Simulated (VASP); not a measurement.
# LaIrPd2 (P1) in VASP: notebook, part 2 of 2

VASP 6.6.1. Earlier steps stand in the parts before.

### Step 3. Single point, PBE

This run uses another cell than the first one, of 18.20 Å³/atom.

Input file INCAR:

```
SYSTEM = LaIrPd2
ALGO     = Normal         ! electronic algorithm
EDIFF    = 1E-6           ! SCF threshold, eV
ENCUT    = 400            ! plane-wave cutoff, eV
GGA      = PE             ! functional
GGA_COMPAT= .False.      
ISIF     = 2              ! what is computed and relaxed
ISMEAR   = 0              ! smearing method
LASPH    = .True.         ! aspherical terms in the spheres
LCHARG   = .False.        ! write CHGCAR
LMAXMIX  = 6              ! l up to which the mixer works
LREAL    = .False.        ! projectors in reciprocal space
LWAVE    = .False.        ! write WAVECAR
NBANDS   = 28             ! bands
NELM     = 200            ! most SCF steps
PREC     = Accurate       ! precision mode
SIGMA    = 0.1            ! smearing width, eV
```

Input file KPOINTS:

```
k-points
0
Gamma
  4 3 3
  0 0 0
```

Input file POSCAR:

```
LaIrPd2
1.0
    4.0497490000      0.0897690000      0.0108490000
    0.0897690000      4.2537480000     -0.0121910000
    0.0108490000     -0.0121910000      4.2279080000
La Ir Pd
1 1 2
Direct
    1.0134246710      0.0339844136      0.9676196028
    0.9785095850      0.4900181994      0.5308639548
    0.5175311329      0.0389927436      0.4583346339
    0.5276645537      0.5034491428      0.0110494163
```

Potentials or basis: VASP PAW PBE potentials, release 64 (La, Ir, Pd).

Command:

```console
$ cat potpaw_PBE.64/La/POTCAR potpaw_PBE.64/Ir/POTCAR potpaw_PBE.64/Pd/POTCAR > POTCAR
$ mpirun -np 1 vasp_std > vasp.out
```

OUTCAR:

```text
SYSTEM = LaIrPd2
   EDIFF = 1E-6
   ENCUT = 400
   GGA = PE
   ISIF = 2
   ISMEAR = 0
   LASPH = .True.
   LREAL = .False.
   NELM = 200
   PREC = Accurate

 ion  position               nearest neighbor table
   1  0.013  0.034  0.968-   2 2.69   4 2.75   3 2.88   3 2.92   3 2.95   4 2.95   3 2.96   2 2.96
                             4 3.01   2 3.06   4 3.06   2 3.34
   2  0.979  0.490  0.531-   1 2.69   4 2.72   3 2.75   3 2.86   4 2.86   3 2.95   1 2.96   4 3.02
                             1 3.06   4 3.12   3 3.28   1 3.34
   3  0.518  0.039  0.458-   4 2.74   2 2.75   2 2.86   1 2.88   1 2.92   2 2.95   4 2.95   1 2.95
                             1 2.96   4 3.05   4 3.27   2 3.28
   4  0.528  0.503  0.011-   2 2.72   3 2.74   1 2.75   2 2.86   3 2.95   1 2.95   1 3.01   2 3.02
                             3 3.05   1 3.06   2 3.12   3 3.27

  LATTYP: Found a triclinic cell.
 ALAT       =     4.2547125803
 B/A-ratio  =     1.4102353101
 C/A-ratio  =     0.9937074281
 COS(alpha) =     0.0005406772
 COS(beta)  =     0.0056939162
 COS(gamma) =     0.7382944909

  Lattice vectors:

 A1 = (   0.0897690000,   4.2537480000,  -0.0121910000)
 A2 = (   4.1395180000,   4.3435170000,  -0.0013420000)
 A3 = (  -0.0108490000,   0.0121910000,  -4.2279080000)

Analysis of symmetry for initial positions (statically):
=====================================================================
 Subroutine PRICEL returns:
 Original cell was already a primitive cell.

 Routine SETGRP: Setting up the symmetry group for a
 triclinic supercell.

 Subroutine GETGRP returns: Found  1 space group operations
 (whereof  1 operations were pure point group operations)
 out of a pool of  2 trial point group operations.

The static configuration has the point symmetry C_1 .

Analysis of symmetry for dynamics (positions and initial velocities):
=====================================================================
 Subroutine PRICEL returns:
 Original cell was already a primitive cell.

 Routine SETGRP: Setting up the symmetry group for a
 triclinic supercell.

 Subroutine GETGRP returns: Found  1 space group operations
 (whereof  1 operations were pure point group operations)
 out of a pool of  2 trial point group operations.

The dynamic configuration has the point symmetry C_1 .

 Subroutine INISYM returns: Found  1 space group operations
 (whereof  1 operations are pure point group operations),
 and found     1 'primitive' translations

----------------------------------------------------------------------------------------

                                     Primitive cell

  volume of cell :      72.7973

  direct lattice vectors                    reciprocal lattice vectors
     4.049749000  0.089769000  0.010849000     0.247046230 -0.005215402 -0.000648970
     0.089769000  4.253748000 -0.012191000    -0.005215402  0.235198844  0.000691569
     0.010849000 -0.012191000  4.227908000    -0.000648970  0.000691569  0.236527255

  length of vectors
     4.050758341  4.254712580  4.227939496     0.247102127  0.235257678  0.236529156

  position of ions in fractional coordinates (direct lattice)
     0.013424671  0.033984414  0.967619603
     0.978509585  0.490018199  0.530863955
     0.517531133  0.038992744  0.458334634
     0.527664554  0.503449143  0.011049416

  ion indices of the primitive-cell ions
   primitive index   ion index
                 1           1
[... 32 lines left out ...]
  0.000000  0.000000  0.000000      1.000000
  0.250000  0.000000  0.000000      2.000000
  0.500000  0.000000  0.000000      1.000000
 -0.000000  0.333333  0.000000      2.000000
  0.250000  0.333333  0.000000      2.000000
  0.500000  0.333333 -0.000000      2.000000
[... 11 lines left out ...]
  0.500000 -0.333333  0.333333      2.000000
 -0.250000 -0.333333  0.333333      2.000000
   k-points           NKPTS =     19   k-points in BZ     NKDIM =     19   number of bands    NBANDS=     28
   number of dos      NEDOS =    301   number of ions     NIONS =      4
   total plane-waves  NPLWV =  21952
   dimension x,y,z NGX =    28 NGY =   28 NGZ =   28
   dimension x,y,z NGXF=    56 NGYF=   56 NGZF=   56
   ions per type =               1   1   2
   NGX,Y,Z   is equivalent  to a cutoff of  11.49, 10.94, 11.01 a.u.
   NGXF,Y,Z  is equivalent  to a cutoff of  22.98, 21.88, 22.02 a.u.
 SYSTEM =  LaIrPd2
   PREC   = accura    normal or accurate (medium, high low for compatibility)
   ISTART =      0    job   : 0-new  1-cont  2-samecut
   ICHARG =      2    charge: 1-file 2-atom 10-const
   ISPIN  =      1    spin polarized calculation?
   LNONCOLLINEAR =      F non collinear calculations
   LSORBIT =      F    spin-orbit coupling
   LASPH  =      T    aspherical Exc in radial PAW
   ENCUT  =  400.0 eV  29.40 Ry    5.42 a.u.   6.61  6.94  6.89*2*pi/ulx,y,z
   NELM   =    200;   NELMIN=  2; NELMDL= -5     # of ELM steps
   EDIFF  = 0.1E-05   stopping-criterion for ELM
   LREAL  =      F    real-space projection
   EDIFFG = 0.1E-04   stopping-criterion for IOM
   NSW    =      0    number of steps for IOM
   IBRION =     -1    ionic relax: 0-MD 1-quasi-New 2-CG
   NFREE  =      0    steps in history (QN), initial steepest desc. (CG)
   ISIF   =      2    stress and relaxation
   ISYM   =      2    0-nonsym 1-usesym 2-fastsym
   POTIM  = 0.5000    time-step for ionic-motion
   TEBEG  =    0.0;   TEEND  =   0.0 temperature during run
   PSTRESS=    0.0 pullay stress
   NELECT =      40.0000    total number of electrons
   NUPDOWN=      -1.0000    fix difference up-down
   EMIN   =  10.00;   EMAX   =-10.00  energy-range for DOS
   EFERMI =   0.00;   METHOD = LEGACY
   ISMEAR =     0;   SIGMA  =   0.10  broadening in eV -4-tet -1-fermi 0-gaus
   EFERMI_NEDOS =   21; number of points for ismear=-14 and -15
   IALGO  =     38    algorithm
   IMIX   =      4    mixing-type and parameters
     AMIX     =   0.40;   BMIX     =  1.00
     AMIX_MAG =   1.60;   BMIX_MAG =  1.00
  volume/ion in A,a.u.               =      18.20       122.82
  Fermi-wavevector in a.u.,A,eV,Ry     =   1.340879  2.533894 24.462693  1.797957
  Thomas-Fermi vector in A             =   2.469157
   LORBIT       =      0    0 simple, 1 ext, 2 COOP (PROOUT), +10 PAW based schemes
   GGA     = PE    functional components
   LHFCALC =     F    Hartree Fock is set to
   AEXX    =    0.0000 exact exchange contribution
   IVDW    =     0    specifies the selected vdW correction
   LEPSILON=     F    determine dielectric tensor
   LRPA    =     F    only Hartree local field effects (RPA)
 non-spin polarized calculation
 Gauss-broadening in eV      SIGMA  =   0.10
  energy-cutoff  :      400.00
  volume of cell :       72.80
 maximum number of plane-waves:      1332
 NGX is ok and might be reduce to    28
   NGX = 13   NGY = 13   NGZ = 13

 number of electron      40.0000002 magnetization

 Free energy of the ion-electron system (eV)
  ---------------------------------------------------
  ext. energy  EPLUGINS =         0.00000000
  ---------------------------------------------------
  free energy    TOTEN  =       -25.60603004 eV

  energy without entropy =      -25.58828557  energy(sigma->0) =      -25.59715781

 E-fermi :   9.4530     XC(G=0): -12.2816

 val. band max:        9.4341952735   @ k =   0.2500   0.0000   0.3333
 cond. band min:       9.5617297647   @ k =   0.0000  -0.0000   0.3333
 fundamental gap:      0.1275344913
 Fermi energy:         9.4530279667

 k-point     1 :       0.0000    0.0000    0.0000
  band No.  band energies     occupation
      1     -21.6796      2.00000
      2      -5.6856      2.00000
      3      -5.5994      2.00000
      4      -5.5271      2.00000
      5       3.3802      2.00000
      6       4.5383      2.00000
[... 578 lines left out ...]
     27      13.4494      0.00000
     28      13.5114      0.00000

------------------------ aborting loop because EDIFF is reached ----------------------------------------

  FORCE on cell =-STRESS in cart. coord.  units (eV):
  Direction    XX          YY          ZZ          XY          YZ          ZX
  --------------------------------------------------------------------------------------
  -------------------------------------------------------------------------------------
  Total        3.4881835      2.3943405      3.1408727     -0.7592935     -0.9437961     -0.5581655
  in kB       76.7705121     52.6964089     69.1266414    -16.7110904    -20.7717594    -12.2845182
  external PRESSURE =      66.1978541 kB  Pullay stress =       0.0000000 kB

 VOLUME and BASIS-vectors are now :
 -----------------------------------------------------------------------------
  energy-cutoff  :      400.00
  volume of cell :       72.80
      direct lattice vectors                 reciprocal lattice vectors
     4.049749000  0.089769000  0.010849000     0.247046230 -0.005215402 -0.000648970
     0.089769000  4.253748000 -0.012191000    -0.005215402  0.235198844  0.000691569
     0.010849000 -0.012191000  4.227908000    -0.000648970  0.000691569  0.236527255

 POSITION                                       TOTAL-FORCE (eV/Angst)
 -----------------------------------------------------------------------------------
      0.06791      0.13397      4.09074         0.456517     -1.355719      0.716289
      4.01247      2.16578      2.24909         0.805764      1.154472     -1.435697
      2.10434      0.20674      1.94294        -0.347889     -0.718579      0.717326
      2.18222      2.18878      0.04630        -0.914392      0.919826      0.002081
 -----------------------------------------------------------------------------------
    total drift:                                0.000518     -0.000162      0.000023

  FREE ENERGIE OF THE ION-ELECTRON SYSTEM (eV)
  ---------------------------------------------------
  free  energy   TOTEN  =       -25.6060300424 eV

  energy  without entropy=      -25.5882855723  energy(sigma->0) =      -25.59715781
```

It took 34 s on 1 thread of Intel Xeon 8481C, shared host; peak memory 0.18 GiB.

What came out:

| Quantity | Value |
| --- | --- |
| Free energy | -25.6060 eV |
| Pressure | 6.6 GPa |
| Largest force | 2.011 eV/Å |
| Band gap on the k mesh | zero (bands 20 and 21 overlap by 1.06 eV) |

Forces on the atoms (eV/Å):
```
La   0.457 -1.356  0.716
Ir   0.806  1.154 -1.436
Pd  -0.348 -0.719  0.717
Pd  -0.914  0.920  0.002
```

Levels at points of the mesh, in eV from the Fermi level:
```csv
k point,band 18,band 19,band 20,band 21,band 22,band 23
"(0.00, 0.00, 0.00)",-0.21,0.47,0.74,2.86,3.01,3.27
"(0.50, 0.00, 0.00)",-1.13,-1.02,-0.61,-0.32,2.30,2.72
```

Caveat: the k points lie up to 0.50 Å⁻¹ apart, too coarse for converged energies and pressures of a metal; spin-orbit coupling is left out, which moves the levels of the heavy elements; forces of over 1 eV/Å act on the atoms, so gaps and moduli don't describe the material at rest.

The gap in the log of VASP goes by the Fermi energy; the results here count the filled bands.